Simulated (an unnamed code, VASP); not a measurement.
# Two plane-wave programs on Tl

```xyz
1
Lattice="-1.7469 1.7469 1.9410 1.7469 -1.7469 1.9410 1.7469 1.7469 -1.9410" Properties=species:S:1:pos:R:3 pbc="T T T"
Tl    0.0000    0.0000    0.0000
```

Change from the starting cell: strain -0.1000 x Voigt [1, 1, 0, 0, 0, 0], atoms carried along.

Alike in both runs: task single point; functional PBEsol; k mesh 18 × 18 × 18; occupations gaussian, width 0.15 eV; no spin polarisation.

|  | VASP | unnamed code |
| --- | --- | --- |
| version | VASP 6.6.1 | unnamed code |
| potentials or method | VASP PAW PBE potentials, release 64 (Tl_d) | scalar-relativistic, plane waves, PAW |
| plane-wave cutoff (eV) | 520 | 420 |
| valence electrons in the cell | 13 | 13 |

```csv
,VASP,unnamed code,unnamed code less VASP
gap on the k mesh at the Fermi level (eV),none,none,-
pressure (GPa),11.3,11.3,+0.02
"traceless stress, the component that is largest in VASP (GPa)",-0.44,-0.44,+0.003
```

VASP's potentials were made for PBE, not for PBEsol. A gap of «none» marks a metal or a gap that the smearing closes.

Spin-orbit coupling is off throughout.

Cost of the runs:

- unnamed code: 7.5 s of wall time on 1 thread of an Arm Neoverse V1, started by `dft run input.yaml --threads 1 --pin off --max-ram 2560MiB --backend cpu --events-out ev --progress --plain --runs-dir out`.

Each time is that of a single run on a host shared with other jobs, which can slow it. A time includes anything else that the run computed. The unnamed code was a development build. These times show the scale of the cost.
